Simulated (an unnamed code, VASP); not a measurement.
# Two plane-wave programs on Rb3ClO

```xyz
5
Lattice="5.6033 -0.5996 -0.5996 -0.5996 5.6033 -0.5996 -0.5996 -0.5996 5.6033" Properties=species:S:1:pos:R:3 pbc="T T T"
Rb   -0.2998   -0.2998    2.8016
Rb   -0.2998    2.8016   -0.2998
Rb    2.8016   -0.2998   -0.2998
Cl    2.2020    2.2020    2.2020
O     0.0000    0.0000    0.0000
```

Alike in both runs: task single point; functional LDA; k mesh 8 × 8 × 8; occupations gaussian, width 0.03 eV; no spin polarisation.

```csv
,VASP,unnamed code
version,VASP 6.6.1,unnamed code
potentials or method,"VASP PAW LDA potentials, release 64 (Rb_sv, Cl, O)","scalar-relativistic, plane waves, PAW"
plane-wave cutoff (eV),520,420
valence electrons in the cell,40,40
```

The unnamed code gave:

```
gap on the k mesh at the Fermi level (eV)                     : none
pressure (GPa)                                                : -2.7
traceless stress, the component that is largest in VASP (GPa) : 1.83
```

What did VASP give for the same quantities?

gap on the k mesh at the Fermi level (eV): none; pressure (GPa): -2.6; traceless stress, the component that is largest in VASP (GPa): 1.82.

LDA's correlation is that of Perdew and Zunger in VASP and of Perdew and Wang (1992) in the unnamed code. A gap of «none» marks a metal or a gap that the smearing closes.

Time and hardware:

- unnamed code: 17 s of wall time on 1 thread (processor not recorded), started by `dft run input.yaml --threads 1 --pin off --max-ram 1228MiB --backend cpu --events-out ev --progress --plain --runs-dir out`.

Each run was timed once on a host shared with other jobs, which can slow it. A run may also have computed things that aren't shown. The unnamed code was a development build. These times show the scale of the cost.
